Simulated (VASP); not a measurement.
# Co (P6_3/mmc) in VASP: single point with PBE

Aim: the single point of Co with PBE.

Everything below comes from runs of VASP 6.6.1. Logs are shortened: lines on timing, memory, paths and dates and some standing lists are left out, and cuts for length are marked.

## Step 1: The cell of the first run

Symmetry: P6_3/mmc, No. 194, hexagonal system. Conventional cell: a = 2.500 Å, b = 2.500 Å, c = 4.057 Å, α = 90.00°, β = 90.00°, γ = 120.00°. Within 3.3 Å of Co (site symmetry -6m2) lie 12 Co at 2.49 to 2.50 Å.

## Step 2: Single point, PBE, non-collinear spin, typed start

Input file INCAR:

```
SYSTEM = Co
  PREC = Accurate
  ENCUT = 600
  EDIFF = 1E-6
  ISMEAR = 0
  SIGMA = 0.1
  LREAL = .False.
  LASPH = .True.
  NELM = 200
  ALGO = Normal
  ISIF = 2
  LWAVE = .False.
  LCHARG = .True.
  LNONCOLLINEAR = .True.
  MAGMOM = 0 0 1.8 0 0 1.8
  LORBIT = 11
  LMAXMIX = 4
  GGA = PE
  LVHAR = .True.
  NBANDS = 30
  GGA_COMPAT = .False.
```

Input file KPOINTS:

```
regular mesh
0
Gamma
  4 4 2
  0 0 0
```

Input file POSCAR:

```
Co
1.0
    2.4997450613      0.0000000000      0.0000000000
   -1.2498725307      2.1648427258      0.0000000000
    0.0000000000      0.0000000000      4.0572248323
Co
2
Direct
    0.3333333330      0.6666666670      0.2500000000
    0.6666666670      0.3333333330      0.7500000000
```

Potentials or basis: VASP PAW PBE potentials, release 64 (Co).

Started as:

```console
$ cat potpaw_PBE.64/Co/POTCAR > POTCAR
$ mpirun -np 1 vasp_ncl > vasp.out
```

OUTCAR:

```text
SYSTEM = Co
   PREC = Accurate
   ENCUT = 600
   EDIFF = 1E-6
   ISMEAR = 0
   LREAL = .False.
   LASPH = .True.
   NELM = 200
   ISIF = 2
   LNONCOLLINEAR = .True.
   LORBIT = 11
   GGA = PE

 ion  position               nearest neighbor table
   1  0.333  0.667  0.250-   2 2.49   2 2.49   2 2.49   2 2.49   2 2.49   2 2.49
   2  0.667  0.333  0.750-   1 2.49   1 2.49   1 2.49   1 2.49   1 2.49   1 2.49

  LATTYP: Found a hexagonal cell.
 ALAT       =     2.4997450613
 C/A-ratio  =     1.6230554448

  Lattice vectors:

 A1 = (   2.4997450613,   0.0000000000,   0.0000000000)
 A2 = (  -1.2498725307,   2.1648427258,   0.0000000000)
 A3 = (   0.0000000000,   0.0000000000,   4.0572248323)

Analysis of symmetry for initial positions (statically):
=====================================================================
 Subroutine PRICEL returns:
 Original cell was already a primitive cell.

 Routine SETGRP: Setting up the symmetry group for a
 hexagonal supercell.

 Subroutine GETGRP returns: Found 24 space group operations
 (whereof 12 operations were pure point group operations)
 out of a pool of 24 trial point group operations.

The static configuration has the point symmetry D_3d.
 The point group associated with its full space group is D_6h.

Analysis of symmetry for dynamics (positions and initial velocities):
=====================================================================
 Subroutine PRICEL returns:
 Original cell was already a primitive cell.

 Routine SETGRP: Setting up the symmetry group for a
 hexagonal supercell.

 Subroutine GETGRP returns: Found 24 space group operations
 (whereof 12 operations were pure point group operations)
 out of a pool of 24 trial point group operations.

The dynamic configuration has the point symmetry D_3d.
 The point group associated with its full space group is D_6h.

Analysis of structural, dynamic, and magnetic symmetry:
=====================================================================
 Subroutine PRICEL returns:
 Original cell was already a primitive cell.

 Routine SETGRP: Setting up the symmetry group for a
 hexagonal supercell.

 Subroutine GETGRP returns: Found 12 space group operations
 (whereof  6 operations were pure point group operations)
 out of a pool of 24 trial point group operations.

[... 111 lines left out ...]
   AEXX    =    0.0000 exact exchange contribution
   IVDW    =     0    specifies the selected vdW correction
   LEPSILON=     F    determine dielectric tensor
   LRPA    =     F    only Hartree local field effects (RPA)
 Gauss-broadening in eV      SIGMA  =   0.10
  energy-cutoff  :      600.00
  volume of cell :       21.96
 maximum number of plane-waves:      1482
 NGX is ok and might be reduce to    20

 number of electron      17.9999996 magnetization       0.0000000      0.0000000      3.3736480

 number of electron      17.9999996 magnetization      -0.0000000      0.0000000      3.3736388

 number of electron      17.9999996 magnetization      -0.0000000     -0.0000000      3.3736388

 Free energy of the ion-electron system (eV)
  ---------------------------------------------------
  ext. energy  EPLUGINS =         0.00000000
  ---------------------------------------------------
  free energy    TOTEN  =       -14.04124720 eV

  energy without entropy =      -14.03144254  energy(sigma->0) =      -14.03634487

 E-fermi :  10.1111     XC(G=0): -13.3266

 val. band max:       10.0248263039   @ k =   0.0000   0.0000   0.0000
 cond. band min:      10.1249211087   @ k =   0.5000   0.0000   0.5000
 fundamental gap:      0.1000948049
 Fermi energy:        10.1110846564

 k-point     1 :       0.0000    0.0000    0.0000
  band No.  band energies     occupation
      1       1.2300      1.00000
      2       1.2711      1.00000
      3       4.9986      1.00000
      4       6.0382      1.00000
      5       7.4738      1.00000
      6       7.5424      1.00000
[... 253 lines left out ...]
     29      21.4984      0.00000
     30      21.4984      0.00000

------------------------ aborting loop because EDIFF is reached ----------------------------------------

  FORCE on cell =-STRESS in cart. coord.  units (eV):
  Direction    XX          YY          ZZ          XY          YZ          ZX
  --------------------------------------------------------------------------------------
  -------------------------------------------------------------------------------------
  Total       -0.3663884     -0.3663884      0.1416494      0.0000002      0.0000000      0.0000000
  in kB      -26.7362930    -26.7362930     10.3365181      0.0000124      0.0000000      0.0000000
  external PRESSURE =     -14.3786893 kB  Pullay stress =       0.0000000 kB

 VOLUME and BASIS-vectors are now :
 -----------------------------------------------------------------------------
  energy-cutoff  :      600.00
  volume of cell :       21.96
      direct lattice vectors                 reciprocal lattice vectors
     2.499745061  0.000000000  0.000000000     0.400040794  0.230963660  0.000000000
    -1.249872531  2.164842726  0.000000000     0.000000000  0.461927321  0.000000000
     0.000000000  0.000000000  4.057224832     0.000000000  0.000000000  0.246473893

 POSITION                                       TOTAL-FORCE (eV/Angst)
 -----------------------------------------------------------------------------------
     -0.00000      1.44323      1.01431        -0.000000     -0.000000      0.000000
      1.24987      0.72161      3.04292         0.000000      0.000000     -0.000000
 -----------------------------------------------------------------------------------
    total drift:                               -0.000000      0.000000     -0.000000

  FREE ENERGIE OF THE ION-ELECTRON SYSTEM (eV)
  ---------------------------------------------------
  free  energy   TOTEN  =       -14.0412471961 eV

  energy  without entropy=      -14.0314425412  energy(sigma->0) =      -14.03634487

 total charge

# of ion       s       p       d       tot
------------------------------------------
    1        0.488   0.496   7.271   8.255
    2        0.488   0.496   7.271   8.255
--------------------------------------------------
tot          0.975   0.992  14.543  16.510

 magnetization (x)

# of ion       s       p       d       tot
------------------------------------------
    1       -0.000   0.000   0.000   0.000
    2        0.000   0.000   0.000   0.000
--------------------------------------------------
tot         -0.000   0.000   0.000   0.000

 magnetization (y)

# of ion       s       p       d       tot
------------------------------------------
    1       -0.000   0.000   0.000  -0.000
    2       -0.000   0.000   0.000  -0.000
--------------------------------------------------
tot         -0.000   0.000   0.000  -0.000

 magnetization (z)

# of ion       s       p       d       tot
------------------------------------------
    1       -0.011  -0.036   1.747   1.699
    2       -0.011  -0.036   1.747   1.699
--------------------------------------------------
tot         -0.022  -0.072   3.493   3.399
```

OSZICAR:

```text
N       E                     dE             d eps       ncg     rms          rms(c)
[... 39 lines left out ...]
DAV:  40    -0.140412465578E+02    0.43010E-05   -0.70933E-05   480   0.106E-01    0.267E-03
DAV:  41    -0.140412465823E+02   -0.24509E-07   -0.41055E-05   498   0.726E-02    0.138E-03
DAV:  42    -0.140412505024E+02   -0.39201E-05   -0.53501E-05   498   0.770E-02    0.409E-03
DAV:  43    -0.140412475973E+02    0.29051E-05   -0.28086E-05   492   0.550E-02    0.158E-03
DAV:  44    -0.140412482478E+02   -0.65049E-06   -0.19394E-05   504   0.523E-02    0.303E-03
DAV:  45    -0.140412467797E+02    0.14681E-05   -0.12599E-05   504   0.431E-02    0.178E-03
DAV:  46    -0.140412471961E+02   -0.41635E-06   -0.40476E-06   504   0.259E-02
   1 F= -.14041247E+02 E0= -.14036345E+02  d E =-.980465E-02  mag=    -0.0000    -0.0000     3.3736
```

stdout:

```text
POSCAR found type information on POSCAR Co
 POSCAR found :  1 types and       2 ions
 scaLAPACK will be used
 LDA part: xc-table for (Slater+PW92), standard interpolation
 POSCAR, INCAR and KPOINTS ok, starting setup
 FFT: planning ... GRIDC
 FFT: planning ... GRID_SOFT
 FFT: planning ... GRID
 WAVECAR not read
 entering main loop
```

Run time: 74 s. Hardware: 1 thread of Intel Xeon (Emerald Rapids), shared host; peak memory 0.2 GiB.

What came out:

* Free energy: -14.0412 eV
* Pressure: -1.4 GPa
* Band gap on the k mesh: zero (bands 18 and 19 overlap by 2.17 eV)
* Net moment: 3.37 μB per cell
* Valence electrons inside the program's atomic spheres: Co 8.26

Stress tensor (GPa, compression positive):
```
-2.67  0.00  0.00
 0.00 -2.67  0.00
 0.00  0.00  1.03
```

Levels at points of the mesh, in eV from the Fermi level:
```csv
k point,band 15,band 16,band 17,band 18,band 19,band 20,band 21,band 22
"(0.00, 0.00, 0.00)",-0.78,-0.78,-0.54,-0.54,-0.14,-0.14,-0.09,-0.09
"(0.50, 0.00, 0.00)",-0.57,-0.56,-0.50,1.22,1.25,1.35,1.38,2.60
"(0.00, 0.00, 0.50)",-1.10,-1.10,-0.95,-0.95,-0.95,-0.95,0.76,0.76
"(0.50, 0.00, 0.50)",0.01,0.01,0.34,0.34,1.32,1.32,1.56,1.56
```

Moments on the atoms (μB; x, y, z):
```
Co  0.00 0.00 1.70
Co  0.00 0.00 1.70
```

Caveat: the k points lie up to 0.77 Å⁻¹ apart, too coarse for converged energies and pressures of a metal.

The gap in the log of VASP goes by the Fermi energy; the results here count the filled bands.